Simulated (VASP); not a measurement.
A run of VASP 6.6.1:

INCAR

```
  PREC = Accurate
  ENCUT = 520
  EDIFF = 1E-6
  ISMEAR = -1
  SIGMA = 0.05
  LREAL = False
  LASPH = True
  NELM = 150
  ALGO = Normal
  ISIF = 2
  LWAVE = False
  LCHARG = True
  ISPIN = 2
  MAGMOM = 1 1
  LORBIT = 11
  LMAXMIX = 4
  GGA = PE
  LELF = True
  LVHAR = True
  NBANDS = 20
```

KPOINTS

```
Automatic mesh
0
Gamma
  16 16 16
```

POSCAR

```
Ir
1.0
    0.0000000000      2.7844216947      2.7844216947
    2.7844216947      0.0000000000      2.7844216947
    2.7844216947      2.7844216947      0.0000000000
Ir
2
Direct
    0.1250000000      0.1250000000      0.1250000000
    0.8750000000      0.8750000000      0.8750000000
```

Potentials or basis: VASP PAW PBE potentials, release 64 (Ir).

Launch:

```console
$ cat potpaw_PBE.64/Ir/POTCAR > POTCAR
$ mpirun -np 1 vasp_std > vasp.out
```

Hardware: 1 thread of Intel Xeon 8259CL, on a shared host.

**Question.** How long does it take, and how much memory?

**Answer.** It took 7.6 min on 1 thread of Intel Xeon 8259CL (shared host), peak memory 0.32 GiB. Counts: scf iterations 14, k points 145.
